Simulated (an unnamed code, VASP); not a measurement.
# LaSi2C2 in VASP and in the unnamed code

```
C La Si
1.0
     4.21582    0.00000    0.00000
     0.00000    4.21582    0.00000
     0.00000    0.00000    8.74063
C La Si
4 2 4
Direct
  0.17300 0.50000 0.25000
  0.50000 0.82700 0.75000
  0.82700 0.50000 0.25000
  0.50000 0.17300 0.75000
  0.00000 0.00000 0.00000
  0.00000 0.00000 0.50000
  0.50000 0.22600 0.25000
  0.22600 0.50000 0.75000
  0.50000 0.77400 0.25000
  0.77400 0.50000 0.75000
```

Alike in both runs: task single point; functional PBE; k mesh 4 × 4 × 2; no spin polarisation.

|  | VASP | unnamed code |
| --- | --- | --- |
| version | VASP 6.6.1 | unnamed code |
| potentials or method | VASP PAW PBE potentials, release 64 (C, La, Si) | PAW plane waves |
| plane-wave cutoff (eV) | 520 | 420 |
| occupations | fermi-dirac, width 0.1 eV | fermi-dirac |
| valence electrons in the cell | 54 | 54 |

The unnamed code gave:

| Item | Value |
| --- | --- |
| gap on the k mesh at the Fermi level (eV) | none |
| pressure (GPa) | 14.9 |
| traceless stress, the component that is largest in VASP (GPa) | -20.58 |
| rms of the force components (eV/Å) | 1.578 |

Problem. Which values does VASP return?

Solution. gap on the k mesh at the Fermi level (eV): none; pressure (GPa): 14.8; traceless stress, the component that is largest in VASP (GPa): -20.52; rms of the force components (eV/Å): 1.560.

Atom by atom the forces differ by 0.020 eV/Å (rms over components). A gap of «none» marks a metal or a gap that the smearing closes.

The k mesh is coarse, so the values compare programs but aren't converged. Neither program's run includes spin-orbit coupling.

Run times:

- unnamed code: 6.7 s of wall time on 1 thread of an Arm Neoverse V1, started by `dft run input.yaml --threads 1 --pin off --max-ram 2560MiB --backend cpu --events-out ev --progress --plain --runs-dir out`.

Each run was timed once on a shared host, so it is rough. A time includes anything else that the run computed. The unnamed code was a development build. These times show the scale of the cost.
